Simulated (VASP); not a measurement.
The system is HgPd.

```
CELL_PARAMETERS angstrom
3.02600 0.00000 0.00000
0.00000 3.02600 0.00000
0.00000 0.00000 3.70200
ATOMIC_POSITIONS crystal
Hg 0.00000 0.00000 0.00000
Pd 0.50000 0.50000 0.50000
```

| Property | Result |
| --- | --- |
| Program | VASP 6.6.1 |
| Task | relaxation of cell and atoms |
| Functional | LDA |
| Potentials or basis | VASP PAW LDA potentials, release 64 (Hg, Pd) |
| Cutoff | 600 eV |
| k mesh | 10 × 10 × 10 |
| Occupations | fermi-dirac, width 0.08 eV |
| Spin | no spin polarisation |

At the start: pressure -3.0 GPa; volume 16.95 Å³/atom.

Q: How do energy, volume and symmetry change on relaxing?

A: Over 12 steps the energy falls by 3.3 meV/atom and the volume is 16.62 Å³/atom (-1.9 %); space group P4/mmm (No. 123, to 0.1 Å) before and after.

Step by step:
```
step  energy change (eV)  largest force (eV/Å)  pressure (GPa)  volume (Å³)
   1              0.0000                0.0000           -3.00        33.90
   2              0.0063                0.0000            4.74        32.37
   3             -0.0063                0.0000           -0.01        33.25
   4             -0.0063                0.0000            0.05        33.24
   5             -0.0064                0.0000            0.05        33.24
   6             -0.0066                0.0000            0.05        33.23
   7             -0.0066                0.0000            0.05        33.23
   8             -0.0066                0.0000            0.06        33.23
   9             -0.0066                0.0000            0.05        33.23
  10             -0.0066                0.0000            0.05        33.23
  11             -0.0066                0.0000           -0.17        33.28
  12             -0.0066                0.0000            0.00        33.24
```

Final structure:
```cif
data_structure
_symmetry_space_group_name_H-M 'P 1'
_symmetry_Int_Tables_number 1
_cell_length_a 2.9949
_cell_length_b 2.9949
_cell_length_c 3.7063
_cell_angle_alpha 90.000
_cell_angle_beta 90.000
_cell_angle_gamma 90.000
_cell_volume 33.24
loop_
_atom_site_label
_atom_site_type_symbol
_atom_site_fract_x
_atom_site_fract_y
_atom_site_fract_z
_atom_site_occupancy
Hg1 Hg 0.00000 0.00000 0.00000 1
Pd1 Pd 0.50000 0.50000 0.50000 1
```

Time and hardware: the LDA cell relaxation behind this (2 atoms in its input) took 1.8 min of wall time on one MPI rank of Intel Xeon 6975P-C (Granite Rapids). The command was `mpirun -np 1 vasp_std > vasp.out`. The host was shared with other jobs, which can slow a run.
